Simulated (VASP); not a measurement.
# Sm2F (P6/mmm) in VASP: further runs

Sm2F is run at these levels: PBE; tasks: single point.

All numbers are computed with VASP 6.6.1; they aren't measurements. Logs are shortened: lines on timing, memory, paths and dates and some standing lists are left out, and cuts for length are marked.

### Step 1. The cell of the first run

Symmetry: P6/mmm, No. 191, hexagonal system. Conventional cell: a = 5.172 Å, b = 5.172 Å, c = 3.271 Å, α = 90.00°, β = 90.00°, γ = 120.00°. Sm (site symmetry -6m2) has 5 Sm at 2.99 to 3.27 Å and 3 F at 2.99 Å within 3.9 Å. Within 3.9 Å of F (site symmetry 6/mmm) lie 6 Sm at 2.99 Å and 2 F at 3.27 Å.

The cell was generated, and may not be a known phase.

### Step 2. Single point, PBE

The input, INCAR:

```
SYSTEM = Sm2F
ALGO = All ; EDIFF = 1E-6
ENCUT = 800 ; GGA = PE
GGA_COMPAT = .FALSE. ; ISEARCH = 1
ISIF = 2 ; ISMEAR = 0
KPAR = 4 ; LASPH = .TRUE.
LCHARG = .FALSE. ; LMAXMIX = 6
LREAL = .FALSE. ; LWAVE = .FALSE.
NBANDS = 26 ; NELM = 300
PREC = Accurate ; SIGMA = 0.1
```

The input, KPOINTS:

```
k-points
0
G
  6 6 6
  0 0 0
```

The input, POSCAR:

```
Sm2F
1.0
    5.1723155276      0.0000000000      0.0000000000
   -2.5861577638      4.4793566433      0.0000000000
    0.0000000000      0.0000000000      3.2710907010
Sm F
2 1
Direct
    0.3333333333      0.6666666667      0.5000000000
    0.6666666667      0.3333333333      0.5000000000
    0.0000000000      0.0000000000      0.5000000000
```

Potentials or basis: VASP PAW PBE potentials, release 64 (Sm, F).

Command:

```bash
cat potpaw_PBE.64/Sm/POTCAR potpaw_PBE.64/F/POTCAR > POTCAR
mpirun -np 4 vasp_std > vasp.out
```

OUTCAR:

```text
SYSTEM = Sm2F
   EDIFF = 1E-6
   ENCUT = 800
   GGA = PE
   ISIF = 2
   ISMEAR = 0
   LASPH = .TRUE.
   LREAL = .FALSE.
   NELM = 300
   PREC = Accurate

 ion  position               nearest neighbor table
   1  0.333  0.667  0.500-   2 2.99   2 2.99   2 2.99
   2  0.667  0.333  0.500-   1 2.99   1 2.99   1 2.99
   3  0.000  0.000  0.500-

  LATTYP: Found a hexagonal cell.
 ALAT       =     5.1723155276
 C/A-ratio  =     0.6324228836

  Lattice vectors:

 A1 = (   5.1723155276,   0.0000000000,   0.0000000000)
 A2 = (  -2.5861577638,   4.4793566433,   0.0000000000)
 A3 = (   0.0000000000,   0.0000000000,   3.2710907010)

Analysis of symmetry for initial positions (statically):
=====================================================================
 Subroutine PRICEL returns:
 Original cell was already a primitive cell.

 Routine SETGRP: Setting up the symmetry group for a
 hexagonal supercell.

 Subroutine GETGRP returns: Found 24 space group operations
 (whereof 24 operations were pure point group operations)
 out of a pool of 24 trial point group operations.

The static configuration has the point symmetry D_6h.

Analysis of symmetry for dynamics (positions and initial velocities):
=====================================================================
 Subroutine PRICEL returns:
 Original cell was already a primitive cell.

 Routine SETGRP: Setting up the symmetry group for a
 hexagonal supercell.

 Subroutine GETGRP returns: Found 24 space group operations
 (whereof 24 operations were pure point group operations)
 out of a pool of 24 trial point group operations.

The dynamic configuration has the point symmetry D_6h.

 Subroutine INISYM returns: Found 24 space group operations
 (whereof 24 operations are pure point group operations),
 and found     1 'primitive' translations

----------------------------------------------------------------------------------------

                                     Primitive cell

  volume of cell :      75.7867

  direct lattice vectors                    reciprocal lattice vectors
     5.172315528  0.000000000  0.000000000     0.193337006  0.111623173  0.000000000
    -2.586157764  4.479356643  0.000000000     0.000000000  0.223246345  0.000000000
     0.000000000  0.000000000  3.271090701     0.000000000  0.000000000  0.305708429

  length of vectors
     5.172315528  5.172315528  3.271090701     0.223246345  0.223246345  0.305708429

  position of ions in fractional coordinates (direct lattice)
     0.333333333  0.666666667  0.500000000
     0.666666667  0.333333333  0.500000000
     0.000000000  0.000000000  0.500000000

  ion indices of the primitive-cell ions
   primitive index   ion index
                 1           1
                 2           2
                 3           3

----------------------------------------------------------------------------------------

 KPOINTS: k-points

Automatic generation of k-mesh.
 Grid dimensions read from file:
 generate k-points for:    6    6    6

 Generating k-lattice:

  Cartesian coordinates                     Fractional coordinates (reciprocal lattice)
     0.032222834  0.018603862  0.000000000     0.166666667  0.000000000  0.000000000
     0.000000000  0.037207724  0.000000000     0.000000000  0.166666667  0.000000000
     0.000000000  0.000000000  0.050951405     0.000000000  0.000000000  0.166666667

  Length of vectors
     0.037207724  0.037207724  0.050951405

  Shift w.r.t. Gamma in fractional coordinates (k-lattice)
     0.000000000  0.000000000  0.000000000

 Subroutine IBZKPT returns following result:
 ===========================================

 Found     28 irreducible k-points:

 Following reciprocal coordinates:
            Coordinates               Weight
  0.000000  0.000000  0.000000      1.000000
  0.166667  0.000000  0.000000      6.000000
  0.333333  0.000000  0.000000      6.000000
  0.500000  0.000000  0.000000      3.000000
  0.166667  0.166667  0.000000      6.000000
  0.333333  0.166667  0.000000     12.000000
[... 16 lines left out ...]
  0.166667  0.000000  0.500000      6.000000
  0.333333  0.000000  0.500000      6.000000
 [... further k-points ...]
   k-points           NKPTS =     28   k-points in BZ     NKDIM =     28   number of bands    NBANDS=     26
   number of dos      NEDOS =    301   number of ions     NIONS =      3
   total plane-waves  NPLWV =  69120
   dimension x,y,z NGX =    48 NGY =   48 NGZ =   30
   dimension x,y,z NGXF=    96 NGYF=   96 NGZF=   60
   ions per type =               2   1
   NGX,Y,Z   is equivalent  to a cutoff of  15.43, 15.43, 15.25 a.u.
   NGXF,Y,Z  is equivalent  to a cutoff of  30.86, 30.86, 30.49 a.u.
 SYSTEM =  Sm2F
   PREC   = accura    normal or accurate (medium, high low for compatibility)
   ISTART =      0    job   : 0-new  1-cont  2-samecut
   ICHARG =      2    charge: 1-file 2-atom 10-const
   ISPIN  =      1    spin polarized calculation?
   LNONCOLLINEAR =      F non collinear calculations
   LSORBIT =      F    spin-orbit coupling
   LASPH  =      T    aspherical Exc in radial PAW
   ENCUT  =  800.0 eV  58.80 Ry    7.67 a.u.  11.93 11.93  7.54*2*pi/ulx,y,z
   NELM   =    300;   NELMIN=  2; NELMDL= -5     # of ELM steps
   EDIFF  = 0.1E-05   stopping-criterion for ELM
   LREAL  =      F    real-space projection
   EDIFFG = 0.1E-04   stopping-criterion for IOM
   NSW    =      0    number of steps for IOM
   IBRION =     -1    ionic relax: 0-MD 1-quasi-New 2-CG
   NFREE  =      0    steps in history (QN), initial steepest desc. (CG)
   ISIF   =      2    stress and relaxation
   ISYM   =      2    0-nonsym 1-usesym 2-fastsym
   POTIM  = 0.5000    time-step for ionic-motion
   TEBEG  =    0.0;   TEEND  =   0.0 temperature during run
   PSTRESS=    0.0 pullay stress
   NELECT =      39.0000    total number of electrons
   NUPDOWN=      -1.0000    fix difference up-down
   EMIN   =  10.00;   EMAX   =-10.00  energy-range for DOS
   EFERMI =   0.00;   METHOD = LEGACY
   ISMEAR =     0;   SIGMA  =   0.10  broadening in eV -4-tet -1-fermi 0-gaus
   EFERMI_NEDOS =   21; number of points for ismear=-14 and -15
   IALGO  =     58    algorithm
   IMIX   =      4    mixing-type and parameters
     AMIX     =   0.40;   BMIX     =  1.00
     AMIX_MAG =   1.60;   BMIX_MAG =  1.00
  volume/ion in A,a.u.               =      25.26       170.48
  Fermi-wavevector in a.u.,A,eV,Ry     =   1.311894  2.479119 23.416509  1.721065
  Thomas-Fermi vector in A             =   2.442324
   LORBIT       =      0    0 simple, 1 ext, 2 COOP (PROOUT), +10 PAW based schemes
   GGA     = PE    functional components
   LHFCALC =     F    Hartree Fock is set to
   AEXX    =    0.0000 exact exchange contribution
   IVDW    =     0    specifies the selected vdW correction
   LEPSILON=     F    determine dielectric tensor
   LRPA    =     F    only Hartree local field effects (RPA)
 non-spin polarized calculation
 Gauss-broadening in eV      SIGMA  =   0.10
  energy-cutoff  :      800.00
  volume of cell :       75.79
 maximum number of plane-waves:      3912
 NGX is ok and might be reduce to    48

 number of electron      39.0000010 magnetization

 Free energy of the ion-electron system (eV)
  ---------------------------------------------------
  ext. energy  EPLUGINS =         0.00000000
  ---------------------------------------------------
  free energy    TOTEN  =       -13.47243282 eV

  energy without entropy =      -13.25455226  energy(sigma->0) =      -13.36349254

 E-fermi :   2.9058     XC(G=0):  -9.7895

 val. band max:        2.9046772259   @ k =   0.0000   0.0000   0.1667
 cond. band min:       2.9077243397   @ k =   0.1667   0.0000   0.0000
 fundamental gap:      0.0030471138
 Fermi energy:         2.9058193258

 k-point     1 :       0.0000    0.0000    0.0000
  band No.  band energies     occupation
      1     -37.0181      2.00000
      2     -36.5727      2.00000
      3     -20.3444      2.00000
      4     -17.4807      2.00000
      5     -17.4807      2.00000
      6     -16.0863      2.00000
[... 18 lines left out ...]
     25       3.2091      0.00002
     26       3.3195      0.00000

 k-point     2 :       0.1667    0.0000    0.0000
  band No.  band energies     occupation
      1     -36.9928      2.00000
      2     -36.6001      2.00000
      3     -20.3552      2.00000
      4     -17.5203      2.00000
      5     -17.4089      2.00000
      6     -16.0626      2.00000
[... 18 lines left out ...]
     25       3.2041      0.00002
     26       3.2715      0.00000

 k-point     3 :       0.3333    0.0000    0.0000
  band No.  band energies     occupation
      1     -36.9270      2.00000
      2     -36.6701      2.00000
      3     -20.3801      2.00000
      4     -17.5930      2.00000
      5     -17.2077      2.00000
      6     -16.1518      2.00000
[... 18 lines left out ...]
     25       3.0963      0.00684
     26       3.1107      0.00359

 k-point     4 :       0.5000    0.0000    0.0000
  band No.  band energies     occupation
      1     -36.8737      2.00000
      2     -36.7256      2.00000
      3     -20.3941      2.00000
      4     -17.6265      2.00000
      5     -17.0516      2.00000
      6     -16.2921      2.00000
[... 18 lines left out ...]
     25       3.1154      0.00289
     26       3.1421      0.00079
[... 496 lines left out ...]
      1     -36.9022      2.00000
      2     -36.4658      2.00000
      3     -20.2843      2.00000
      4     -17.3601      2.00000
      5     -17.3088      2.00000
      6     -17.3088      2.00000
[... 18 lines left out ...]
     25       3.2811      0.00000
     26       3.3108      0.00000

 k-point    23 :       0.1667    0.0000    0.5000
  band No.  band energies     occupation
      1     -36.8774      2.00000
      2     -36.4926      2.00000
      3     -20.2939      2.00000
      4     -17.3461      2.00000
      5     -17.3272      2.00000
      6     -17.2381      2.00000
[... 18 lines left out ...]
     25       3.2019      0.00003
     26       3.2761      0.00000

 k-point    24 :       0.3333    0.0000    0.5000
  band No.  band energies     occupation
      1     -36.8130      2.00000
      2     -36.5612      2.00000
      3     -20.3160      2.00000
      4     -17.4147      2.00000
      5     -17.2417      2.00000
      6     -17.0423      2.00000
[... 18 lines left out ...]
     25       3.1190      0.00244
     26       3.1598      0.00031

 [... further k-points ...]

------------------------ aborting loop because EDIFF is reached ----------------------------------------

  FORCE on cell =-STRESS in cart. coord.  units (eV):
  Direction    XX          YY          ZZ          XY          YZ          ZX
  --------------------------------------------------------------------------------------
  -------------------------------------------------------------------------------------
  Total       -6.0211497     -6.0211497     -2.4296868      0.0000000     -0.0000000      0.0000000
  in kB     -127.2907283   -127.2907283    -51.3650403      0.0000000     -0.0000000      0.0000000
  external PRESSURE =    -101.9821657 kB  Pullay stress =       0.0000000 kB

 VOLUME and BASIS-vectors are now :
 -----------------------------------------------------------------------------
  energy-cutoff  :      800.00
  volume of cell :       75.79
      direct lattice vectors                 reciprocal lattice vectors
     5.172315528  0.000000000  0.000000000     0.193337006  0.111623173  0.000000000
    -2.586157764  4.479356643  0.000000000     0.000000000  0.223246345  0.000000000
     0.000000000  0.000000000  3.271090701     0.000000000  0.000000000  0.305708429

 POSITION                                       TOTAL-FORCE (eV/Angst)
 -----------------------------------------------------------------------------------
     -0.00000      2.98624      1.63555        -0.000000     -0.000000      0.000000
      2.58616      1.49312      1.63555         0.000000      0.000000      0.000000
      0.00000      0.00000      1.63555        -0.000000      0.000000      0.000000
 -----------------------------------------------------------------------------------
    total drift:                               -0.000000      0.000000     -0.000000

  FREE ENERGIE OF THE ION-ELECTRON SYSTEM (eV)
  ---------------------------------------------------
  free  energy   TOTEN  =       -13.4724328180 eV

  energy  without entropy=      -13.2545564819  energy(sigma->0) =      -13.36349465
```

Wall time 4.5 min (4 MPI ranks of AMD EPYC 7R13 (Zen 3), shared host); peak memory 0.37 GiB.

Results:

```
Free energy            : -13.4724 eV
Pressure               : -10.2 GPa
Band gap on the k mesh : zero (an odd number of electrons rules out a gap without spin polarisation)
```

Stress tensor (GPa, compression positive):
```
-12.73   0.00   0.00
  0.00 -12.73   0.00
  0.00   0.00  -5.14
```

Caveat: the stress differs along the axes, from -13 to -5 GPa; spin-orbit coupling is left out, which moves the levels of the heavy elements; the run has no spin polarisation; semilocal functionals describe open f shells poorly, which spoils levels, moments and volumes. Spin polarisation is off, so any magnetic state and its effect on volume and gap are missing.

### Step 3. Single point, PBE

This run uses another cell than the first one, of 25.61 Å³/atom.

The input, INCAR:

```
  ALGO = All
  EDIFF = 1E-6
  ENCUT = 800
  GGA = PE
  GGA_COMPAT = False
  ISEARCH = 1
  ISIF = 2
  ISMEAR = 0
  KPAR = 4
  LASPH = True
  LCHARG = True
  LMAXMIX = 6
  LREAL = False
  LVHAR = True
  LWAVE = False
  NBANDS = 26
  NELM = 300
  PREC = Accurate
  SIGMA = 0.1
```

The input, KPOINTS:

```
k-points
0
Gamma
  12 12 14
```

The input, POSCAR:

```
Sm2F
1.0
    5.1963759906      0.0000000000      0.0000000000
   -2.5981879953      4.5001936155      0.0000000000
    0.0000000000      0.0000000000      3.2860925211
Sm F
2 1
Direct
    0.3333333333      0.6666666667      0.5000000000
    0.6666666667      0.3333333333      0.5000000000
    0.0000000000      0.0000000000      0.5000000000
```

Potentials or basis: VASP PAW PBE potentials, release 64 (Sm, F).

Command:

```bash
cat potpaw_PBE.64/Sm/POTCAR potpaw_PBE.64/F/POTCAR > POTCAR
mpirun -np 4 vasp_std > vasp.out
```

Wall time 32 min (4 MPI ranks of AMD EPYC 7R43 (Zen 3), shared host); peak memory 1.2 GiB.

The run converged. Its results:

```yaml
Free_energy: -13.3900 eV
Pressure: -9.9 GPa
Band_gap_on_the_k_mesh: zero (an odd number of electrons rules out a gap without spin polarisation)
```

Stress tensor (GPa, compression positive):
```
-12.37   0.00   0.00
  0.00 -12.37   0.00
  0.00   0.00  -5.10
```

Levels at points of the mesh, in eV from the Fermi level:
| k point | band 16 | band 17 | band 18 | band 19 | band 20 | band 21 | band 22 | band 23 |
| --- | --- | --- | --- | --- | --- | --- | --- | --- |
| (0.00, 0.00, 0.00) | -0.20 | -0.19 | 0.02 | 0.02 | 0.06 | 0.06 | 0.07 | 0.12 |
| (0.50, 0.00, 0.00) | -0.25 | -0.15 | -0.09 | -0.02 | -0.01 | 0.01 | 0.05 | 0.10 |
| (0.00, 0.00, 0.50) | -0.22 | -0.16 | -0.13 | -0.13 | 0.02 | 0.09 | 0.09 | 0.26 |
| (0.50, 0.00, 0.50) | -0.10 | -0.07 | -0.05 | -0.04 | -0.01 | 0.06 | 0.12 | 0.12 |

Caveat: the stress differs along the axes, from -12 to -5 GPa; spin-orbit coupling is left out, which moves the levels of the heavy elements; the run has no spin polarisation; semilocal functionals describe open f shells poorly, which spoils levels, moments and volumes. With open d or f shells a metallic result of PBE can be an artefact of self-interaction; +U or a hybrid may open a gap.
